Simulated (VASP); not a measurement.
# Sb (P2_1/m) in VASP: notebook

Aim: see how the results for Sb move with the level of theory and the settings. Levels: r2SCAN0, PBEsol-based global hybrid with 25 % exact exchange, PBE0, LDA. Tasks: single point, relaxation of cell and atoms.

Everything below comes from runs of VASP 6.6.1. Logs are shortened: lines on timing, memory, paths and dates and some standing lists are left out, and cuts for length are marked.

## 1. The cell of the first run

Symmetry: P2_1/m, No. 11, monoclinic system. The conventional cell has a = 3.122 Å, b = 4.348 Å, c = 4.406 Å, α = 90.00°, β = 90.51°, γ = 90.00°. Within 4.0 Å of Sb (site symmetry m) lie 6 Sb at 3.04 to 3.15 Å.

## 2. Single point, r2SCAN0

File POSCAR:

```
Sb
1.0
    3.1224020000      0.0000000000      0.0000000000
    0.0000000000      4.3475180000      0.0000000000
   -0.0389150000      0.0000000000      4.4058520000
Sb
2
Direct
    0.0113890000      0.2500000000      0.2411660000
    0.9886110000      0.7500000000      0.7588340000
```

File INCAR.step1:

```
SYSTEM = Sb
ALGO = Normal
EDIFF = 1E-5
ENCUT = 440
GGA = PE
GGA_COMPAT = .FALSE.
ISIF = 2
ISMEAR = -1
LASPH = .TRUE.
LCHARG = .FALSE.
LREAL = .FALSE.
LWAVE = .TRUE.
NBANDS = 22
NELM = 120
PREC = Accurate
SIGMA = 0.05
```

File INCAR.step2:

```
SYSTEM = Sb
AEXX = 0.25
ALGO = Normal
EDIFF = 1E-6
ENCUT = 440
GGA_COMPAT = .FALSE.
ISIF = 2
ISMEAR = -1
ISTART = 1
LASPH = .TRUE.
LCHARG = .FALSE.
LHFCALC = .TRUE.
LMIXTAU = .TRUE.
LREAL = .FALSE.
LWAVE = .FALSE.
METAGGA = R2SCAN
NBANDS = 22
NELM = 120
PREC = Accurate
PRECFOCK = Normal
SIGMA = 0.05
```

File KPOINTS:

```
k-points
0
G
  5 4 4
  0 0 0
```

Potentials or basis: VASP PAW PBE potentials, release 64 (Sb_d_GW).

Command:

```
$ cat potpaw_PBE.64/Sb_d_GW/POTCAR > POTCAR
$ cp INCAR.step1 INCAR
$ mpirun -np 1 vasp_std > vasp.out
$ cp INCAR.step2 INCAR
$ mpirun -np 1 vasp_std > vasp.out
```

OUTCAR:

```text
SYSTEM = Sb
   AEXX = 0.25
   EDIFF = 1E-6
   ENCUT = 440
   ISIF = 2
   ISMEAR = -1
   ISTART = 1
   LASPH = .TRUE.
   LHFCALC = .TRUE.
   LREAL = .FALSE.
   METAGGA = R2SCAN
   NELM = 120
   PREC = Accurate
   PRECFOCK = Normal

 ion  position               nearest neighbor table
   1  0.011  0.250  0.241-   2 3.04   2 3.04   2 3.15   2 3.15
   2  0.989  0.750  0.759-   1 3.04   1 3.04   1 3.15   1 3.15

  LATTYP: Found a simple monoclinic cell.
 ALAT       =     3.1224020000
 B/A-ratio  =     1.3923633152
 C/A-ratio  =     1.4111007668
 COS(beta)  =    -0.0088322263

  Lattice vectors:

 A1 = (   3.1224020000,   0.0000000000,   0.0000000000)
 A2 = (   0.0000000000,   4.3475180000,   0.0000000000)
 A3 = (  -0.0389150000,   0.0000000000,   4.4058520000)

Analysis of symmetry for initial positions (statically):
=====================================================================
 Subroutine PRICEL returns:
 Original cell was already a primitive cell.

 Routine SETGRP: Setting up the symmetry group for a
 simple monoclinic supercell.

 Subroutine GETGRP returns: Found  4 space group operations
 (whereof  2 operations were pure point group operations)
 out of a pool of  4 trial point group operations.

The static configuration has the point symmetry S_2 .
 The point group associated with its full space group is C_2h.

Analysis of symmetry for dynamics (positions and initial velocities):
=====================================================================
 Subroutine PRICEL returns:
 Original cell was already a primitive cell.

 Routine SETGRP: Setting up the symmetry group for a
 simple monoclinic supercell.

 Subroutine GETGRP returns: Found  4 space group operations
 (whereof  2 operations were pure point group operations)
 out of a pool of  4 trial point group operations.

The dynamic configuration has the point symmetry S_2 .
 The point group associated with its full space group is C_2h.

 Subroutine INISYM returns: Found  4 space group operations
 (whereof  2 operations are pure point group operations),
 and found     1 'primitive' translations

----------------------------------------------------------------------------------------

                                     Primitive cell

  volume of cell :      59.8081

  direct lattice vectors                    reciprocal lattice vectors
     3.122402000  0.000000000  0.000000000     0.320266257  0.000000000  0.002828774
     0.000000000  4.347518000  0.000000000     0.000000000  0.230016299  0.000000000
    -0.038915000  0.000000000  4.405852000     0.000000000  0.000000000  0.226970856

  length of vectors
     3.122402000  4.347518000  4.406023856     0.320278749  0.230016299  0.226970856

  position of ions in fractional coordinates (direct lattice)
     0.011389000  0.250000000  0.241166000
     0.988611000  0.750000000  0.758834000

  ion indices of the primitive-cell ions
   primitive index   ion index
                 1           1
                 2           2

----------------------------------------------------------------------------------------

 KPOINTS: k-points

Automatic generation of k-mesh.
 Grid dimensions read from file:
 generate k-points for:    5    4    4

 Generating k-lattice:

  Cartesian coordinates                     Fractional coordinates (reciprocal lattice)
     0.064053251  0.000000000  0.000565755     0.200000000  0.000000000  0.000000000
     0.000000000  0.057504075  0.000000000     0.000000000  0.250000000  0.000000000
     0.000000000  0.000000000  0.056742714     0.000000000  0.000000000  0.250000000

  Length of vectors
     0.064055750  0.057504075  0.056742714

  Shift w.r.t. Gamma in fractional coordinates (k-lattice)
     0.000000000  0.000000000  0.000000000

 Subroutine IBZKPT returns following result:
 ===========================================

 Found     33 irreducible k-points:

 Following reciprocal coordinates:
            Coordinates               Weight
  0.000000  0.000000  0.000000      1.000000
  0.200000  0.000000  0.000000      2.000000
  0.400000  0.000000  0.000000      2.000000
  0.000000  0.250000  0.000000      2.000000
  0.200000  0.250000  0.000000      4.000000
  0.400000  0.250000  0.000000      4.000000
[... 16 lines left out ...]
 -0.400000  0.500000  0.250000      2.000000
 -0.200000  0.500000  0.250000      2.000000
 [... further k-points ...]
   k-points           NKPTS =     33   k-points in BZ     NKDIM =     80   number of bands    NBANDS=     22
   number of dos      NEDOS =    301   number of ions     NIONS =      2
   total plane-waves  NPLWV =  21600
   dimension x,y,z NGX =    24 NGY =   30 NGZ =   30
   dimension x,y,z NGXF=    48 NGYF=   60 NGZF=   60
   ions per type =               2
   NGX,Y,Z   is equivalent  to a cutoff of  12.78, 11.47, 11.32 a.u.
   NGXF,Y,Z  is equivalent  to a cutoff of  25.56, 22.94, 22.64 a.u.
 SYSTEM =  Sb
   PREC   = accura    normal or accurate (medium, high low for compatibility)
   ISTART =      1    job   : 0-new  1-cont  2-samecut
   ICHARG =      0    charge: 1-file 2-atom 10-const
   ISPIN  =      1    spin polarized calculation?
   LNONCOLLINEAR =      F non collinear calculations
   LSORBIT =      F    spin-orbit coupling
   LASPH  =      T    aspherical Exc in radial PAW
   ENCUT  =  440.0 eV  32.34 Ry    5.69 a.u.   5.34  7.44  7.54*2*pi/ulx,y,z
   NELM   =    120;   NELMIN=  2; NELMDL=  0     # of ELM steps
   EDIFF  = 0.1E-05   stopping-criterion for ELM
   LREAL  =      F    real-space projection
   EDIFFG = 0.1E-04   stopping-criterion for IOM
   NSW    =      0    number of steps for IOM
   IBRION =     -1    ionic relax: 0-MD 1-quasi-New 2-CG
   NFREE  =      0    steps in history (QN), initial steepest desc. (CG)
   ISIF   =      2    stress and relaxation
   ISYM   =      3    0-nonsym 1-usesym 2-fastsym
   POTIM  = 0.5000    time-step for ionic-motion
   TEBEG  =    0.0;   TEEND  =   0.0 temperature during run
   PSTRESS=    0.0 pullay stress
   NELECT =      30.0000    total number of electrons
   NUPDOWN=      -1.0000    fix difference up-down
   EMIN   =  10.00;   EMAX   =-10.00  energy-range for DOS
   EFERMI =   0.00;   METHOD = LEGACY
   ISMEAR =    -1;   SIGMA  =   0.05  broadening in eV -4-tet -1-fermi 0-gaus
   EFERMI_NEDOS =   21; number of points for ismear=-14 and -15
   IALGO  =     38    algorithm
   IMIX   =      1    mixing-type and parameters
     AMIX     =   0.40;   BMIX     =  1.00
     AMIX_MAG =   1.60;   BMIX_MAG =  1.00
  volume/ion in A,a.u.               =      29.90       201.80
  Fermi-wavevector in a.u.,A,eV,Ry     =   1.300754  2.458069 23.020531  1.691961
  Thomas-Fermi vector in A             =   2.431932
   LORBIT       =      0    0 simple, 1 ext, 2 COOP (PROOUT), +10 PAW based schemes
   METAGGA = R2SCAN    functional components
   LHFCALC =     T    Hartree Fock is set to
   PRECFOCK=normal    Normal, Fast or Accurate (Low or Medium for compatibility)
   ENCUT4O =  -1.0   cutoff for four orbital integrals eV
   NKREDX  =     1    reduce k-point grid by
   NKREDY  =     1    reduce k-point grid by
   NKREDZ  =     1    reduce k-point grid by
   AEXX    =    0.2500 exact exchange contribution
   HFSCREEN=    0.0000 screening length (either q_TF or 0.3 A-1)
   HFSCREENC=   0.0000 screening length for correlation (either q_TF or 0.3 A-1)
   ENCUTFOCK=  -1.0 apply spherical cutoff to Coloumb kernel
   IVDW    =     0    specifies the selected vdW correction
   LEPSILON=     F    determine dielectric tensor
   LRPA    =     F    only Hartree local field effects (RPA)
 non-spin polarized calculation
  energy-cutoff  :      440.00
  volume of cell :       59.81
 maximum number of plane-waves:      1268
 NGX is ok and might be reduce to    24

 number of electron      30.0000028 magnetization

 Free energy of the ion-electron system (eV)
  ---------------------------------------------------
  ext. energy  EPLUGINS =         0.00000000
  ---------------------------------------------------
  free energy    TOTEN  =       -43.24184202 eV

  energy without entropy =      -43.23827243  energy(sigma->0) =      -43.24005722

 E-fermi :   5.0196     XC(G=0):  -8.4107

 val. band max:        4.5972886820   @ k =  -0.4000   0.2500   0.2500
 cond. band min:       5.0200630230   @ k =   0.2000   0.2500   0.2500
 fundamental gap:      0.4227743409
 Fermi energy:         5.0196205852

 k-point     1 :       0.0000    0.0000    0.0000
  band No.  band energies     occupation
      1     -27.7430      2.00000
      2     -27.7350      2.00000
      3     -27.6465      2.00000
      4     -27.6381      2.00000
      5     -27.5829      2.00000
      6     -27.5821      2.00000
[... 14 lines left out ...]
     21      13.8355      0.00000
     22      14.8809      0.00000

 k-point     2 :       0.2000    0.0000    0.0000
  band No.  band energies     occupation
      1     -27.7324      2.00000
      2     -27.6864      2.00000
      3     -27.6357      2.00000
      4     -27.6034      2.00000
      5     -27.6025      2.00000
      6     -27.5861      2.00000
[... 14 lines left out ...]
     21      14.8808      0.00000
     22      15.1439      0.00000

 k-point     3 :       0.4000    0.0000    0.0000
  band No.  band energies     occupation
      1     -27.7281      2.00000
      2     -27.6369      2.00000
      3     -27.6356      2.00000
      4     -27.6313      2.00000
      5     -27.5943      2.00000
      6     -27.5783      2.00000
[... 14 lines left out ...]
     21      11.7031      0.00000
     22      14.1741      0.00000

 k-point     4 :       0.0000    0.2500    0.0000
  band No.  band energies     occupation
      1     -27.7285      2.00000
      2     -27.6976      2.00000
      3     -27.6578      2.00000
      4     -27.6183      2.00000
      5     -27.5760      2.00000
      6     -27.5760      2.00000
[... 14 lines left out ...]
     21      16.7413      0.00000
     22      17.3910      0.00000

 k-point     5 :       0.2000    0.2500    0.0000
  band No.  band energies     occupation
      1     -27.6940      2.00000
      2     -27.6716      2.00000
      3     -27.6163      2.00000
      4     -27.5996      2.00000
      5     -27.5960      2.00000
      6     -27.5955      2.00000
[... 417 lines left out ...]
 k-point    22 :       0.4000    0.5000    0.2500
  band No.  band energies     occupation
      1     -27.6358      2.00000
      2     -27.6358      2.00000
      3     -27.6268      2.00000
      4     -27.6268      2.00000
      5     -27.5828      2.00000
      6     -27.5828      2.00000
[... 14 lines left out ...]
     21      16.9232      0.00000
     22      16.9232      0.00000

 k-point    23 :      -0.4000    0.5000    0.2500
  band No.  band energies     occupation
      1     -27.6356      2.00000
      2     -27.6356      2.00000
      3     -27.6272      2.00000
      4     -27.6272      2.00000
      5     -27.5827      2.00000
      6     -27.5827      2.00000
[... 14 lines left out ...]
     21      17.0482      0.00000
     22      17.0482      0.00000

 k-point    24 :      -0.2000    0.5000    0.2500
  band No.  band energies     occupation
      1     -27.6731      2.00000
      2     -27.6731      2.00000
      3     -27.6006      2.00000
      4     -27.6006      2.00000
      5     -27.5717      2.00000
      6     -27.5717      2.00000
[... 14 lines left out ...]
     21      16.2949      0.00000
     22      16.2949      0.00000

 [... further k-points ...]
[... 5 lines left out ...]
  --------------------------------------------------------------------------------------
  -------------------------------------------------------------------------------------
  Total       -1.5551902     -0.2353080     -0.5534446      0.0000000      0.0000000     -0.0807172
  in kB      -41.6614127     -6.3035785    -14.8260218      0.0000000      0.0000000     -2.1623040
  external PRESSURE =     -20.9303377 kB  Pullay stress =       0.0000000 kB

 VOLUME and BASIS-vectors are now :
 -----------------------------------------------------------------------------
  energy-cutoff  :      440.00
  volume of cell :       59.81
      direct lattice vectors                 reciprocal lattice vectors
     3.122402000  0.000000000  0.000000000     0.320266257  0.000000000  0.002828774
     0.000000000  4.347518000  0.000000000     0.000000000  0.230016299  0.000000000
    -0.038915000  0.000000000  4.405852000     0.000000000  0.000000000  0.226970856

 POSITION                                       TOTAL-FORCE (eV/Angst)
 -----------------------------------------------------------------------------------
      0.02618      1.08688      1.06254        -0.060733     -0.000000      0.166418
      3.05731      3.26064      3.34331         0.060733      0.000000     -0.166418
 -----------------------------------------------------------------------------------
    total drift:                               -0.000001     -0.000003     -0.000001

  FREE ENERGIE OF THE ION-ELECTRON SYSTEM (eV)
  ---------------------------------------------------
  free  energy   TOTEN  =       -43.2418420174 eV

  energy  without entropy=      -43.2382724324  energy(sigma->0) =      -43.24005722
```

Wall time 48 min (1 thread of AMD EPYC 9R45 (Zen 5), shared host); peak memory 0.18 GiB.

Results:

```
Free energy            : -43.2418 eV
Pressure               : -2.1 GPa
Largest force          : 0.177 eV/Å
Band gap on the k mesh : zero (bands 15 and 16 overlap by 9.92 eV)
```

Forces on the atoms (eV/Å):
```
Sb  -0.061  0.000  0.166
Sb   0.061  0.000 -0.166
```

Stress tensor (GPa, compression positive):
```
-4.17  0.00 -0.22
 0.00 -0.63  0.00
-0.22  0.00 -1.48
```

Caveat: the k points lie up to 0.40 Å⁻¹ apart, too coarse for converged energies and pressures of a metal; the PAW data sets were made with another functional, which shifts forces and pressure a little; spin-orbit coupling is left out, which moves the levels of the heavy elements.

## 3. Single point, PBEsol-based global hybrid with 25 % exact exchange

POSCAR is that of step 2.

File INCAR.step1:

```
SYSTEM = Sb
  ALGO = Normal
  EDIFF = 1E-5
  ENCUT = 520
  GGA = PE
  ISIF = 2
  ISMEAR = -1
  LASPH = .True.
  LCHARG = .False.
  LREAL = .False.
  LWAVE = .True.
  NBANDS = 12
  NELM = 100
  PREC = Accurate
  SIGMA = 0.05
```

File INCAR.step2:

```
SYSTEM = Sb
  AEXX = 0.25
  ALGO = Normal
  EDIFF = 1E-6
  ENCUT = 520
  GGA = PS
  ISIF = 2
  ISMEAR = -1
  ISTART = 1
  LASPH = .True.
  LCHARG = .False.
  LHFCALC = .True.
  LREAL = .False.
  LWAVE = .False.
  NBANDS = 12
  NELM = 100
  PREC = Accurate
  PRECFOCK = Normal
  SIGMA = 0.05
```

File KPOINTS:

```
k-points
0
Gamma
  5 3 3
  0 0 0
```

Potentials or basis: VASP PAW PBE potentials, release 64 (Sb).

Command:

```
$ cat potpaw_PBE.64/Sb/POTCAR > POTCAR
$ cp INCAR.step1 INCAR
$ mpirun -np 1 vasp_std > vasp.out
$ cp INCAR.step2 INCAR
$ mpirun -np 1 vasp_std > vasp.out
```

OUTCAR:

```text
SYSTEM = Sb
   AEXX = 0.25
   EDIFF = 1E-6
   ENCUT = 520
   GGA = PS
   ISIF = 2
   ISMEAR = -1
   ISTART = 1
   LASPH = .True.
   LHFCALC = .True.
   LREAL = .False.
   NELM = 100
   PREC = Accurate
   PRECFOCK = Normal

 ion  position               nearest neighbor table
   1  0.011  0.250  0.241-   2 3.04   2 3.04   2 3.15   2 3.15
   2  0.989  0.750  0.759-   1 3.04   1 3.04   1 3.15   1 3.15

  LATTYP: Found a simple monoclinic cell.
 ALAT       =     3.1224020000
 B/A-ratio  =     1.3923633152
 C/A-ratio  =     1.4111007668
 COS(beta)  =    -0.0088322263

  Lattice vectors:

 A1 = (   3.1224020000,   0.0000000000,   0.0000000000)
 A2 = (   0.0000000000,   4.3475180000,   0.0000000000)
 A3 = (  -0.0389150000,   0.0000000000,   4.4058520000)

Analysis of symmetry for initial positions (statically):
=====================================================================
 Subroutine PRICEL returns:
 Original cell was already a primitive cell.

 Routine SETGRP: Setting up the symmetry group for a
 simple monoclinic supercell.

 Subroutine GETGRP returns: Found  4 space group operations
 (whereof  2 operations were pure point group operations)
[... 175 lines left out ...]
      3       2.2968      2.00000
      4       2.4383      2.00000
      5       9.5845      0.00000
      6      10.6534      0.00000
      7      11.1170      0.00000
      8      11.2439      0.00000
      9      14.4130      0.00000
     10      14.7757      0.00000
     11      15.3382      0.00000
     12      16.0761      0.00000
[... 211 lines left out ...]
 k-point    16 :      -0.2000    0.3333    0.3333
  band No.  band energies     occupation
      1      -5.1266      2.00000
      2      -3.5448      2.00000
      3       1.0679      2.00000
      4       2.9203      2.00000
      5       7.7935      0.00000
      6       8.9946      0.00000
      7      10.5220      0.00000
      8      13.1448      0.00000
      9      14.1525      0.00000
     10      15.4152      0.00000
     11      15.5758      0.00000
     12      17.2635      0.00000

------------------------ aborting loop because EDIFF is reached ----------------------------------------

  FORCE on cell =-STRESS in cart. coord.  units (eV):
  Direction    XX          YY          ZZ          XY          YZ          ZX
  --------------------------------------------------------------------------------------
  -------------------------------------------------------------------------------------
  Total        0.2854248     -2.1526677     -2.0952632      0.0000000      0.0000000      0.0048268
  in kB        7.6461388    -57.6670135    -56.1292262      0.0000000      0.0000000      0.1293023
  external PRESSURE =     -35.3833670 kB  Pullay stress =       0.0000000 kB

 VOLUME and BASIS-vectors are now :
 -----------------------------------------------------------------------------
  energy-cutoff  :      520.00
  volume of cell :       59.81
      direct lattice vectors                 reciprocal lattice vectors
     3.122402000  0.000000000  0.000000000     0.320266257  0.000000000  0.002828774
     0.000000000  4.347518000  0.000000000     0.000000000  0.230016299  0.000000000
    -0.038915000  0.000000000  4.405852000     0.000000000  0.000000000  0.226970856

 POSITION                                       TOTAL-FORCE (eV/Angst)
 -----------------------------------------------------------------------------------
      0.02618      1.08688      1.06254        -0.092497      0.000000     -0.241231
      3.05731      3.26064      3.34331         0.092497      0.000000      0.241231
 -----------------------------------------------------------------------------------
    total drift:                               -0.000000      0.000000      0.000000

  FREE ENERGIE OF THE ION-ELECTRON SYSTEM (eV)
  ---------------------------------------------------
  free  energy   TOTEN  =       -11.7202380493 eV

  energy  without entropy=      -11.7171193262  energy(sigma->0) =      -11.71867869
```

OSZICAR.step1:

```text
N       E                     dE             d eps       ncg     rms          rms(c)
DAV:   1     0.298878878671E+02    0.29888E+02   -0.34627E+03   384   0.654E+02
DAV:   2    -0.637530649225E+01   -0.36263E+02   -0.34722E+02   500   0.102E+02
DAV:   3    -0.812089829057E+01   -0.17456E+01   -0.17131E+01   468   0.243E+01
DAV:   4    -0.813557842425E+01   -0.14680E-01   -0.14672E-01   428   0.271E+00
DAV:   5    -0.813575412802E+01   -0.17570E-03   -0.17570E-03   484   0.323E-01    0.274E+00
DAV:   6    -0.814052617677E+01   -0.47720E-02   -0.16396E-03   420   0.270E-01    0.164E+00
DAV:   7    -0.814408839805E+01   -0.35622E-02   -0.36046E-03   424   0.409E-01    0.806E-02
DAV:   8    -0.814424154576E+01   -0.15315E-03   -0.32495E-04   448   0.107E-01    0.190E-02
DAV:   9    -0.814425184860E+01   -0.10303E-04   -0.24193E-05   452   0.312E-02    0.670E-03
DAV:  10    -0.814425279379E+01   -0.94519E-06   -0.42244E-06   280   0.113E-02
   1 F= -.81442528E+01 E0= -.81406586E+01  d E =-.718832E-02
```

Wall time 5.7 min (1 thread of AMD EPYC 7R13 (Zen 3), shared host); peak memory 0.16 GiB.

What came out:

```yaml
Free_energy: -11.7202 eV
Pressure: -3.5 GPa
Largest_force: 0.258 eV/Å
Band_gap_on_the_k_mesh: zero (bands 5 and 6 overlap by 5.47 eV)
```

Forces on the atoms (eV/Å):
```
Sb  -0.092  0.000 -0.241
Sb   0.092  0.000  0.241
```

Caveat: the k points lie up to 0.48 Å⁻¹ apart, too coarse for converged energies and pressures of a metal; the PAW data sets were made with another functional, which shifts forces and pressure a little; spin-orbit coupling is left out, which moves the levels of the heavy elements.

[end of part 1 of 2]

The gap in the log of VASP goes by the Fermi energy; the results here count the filled bands.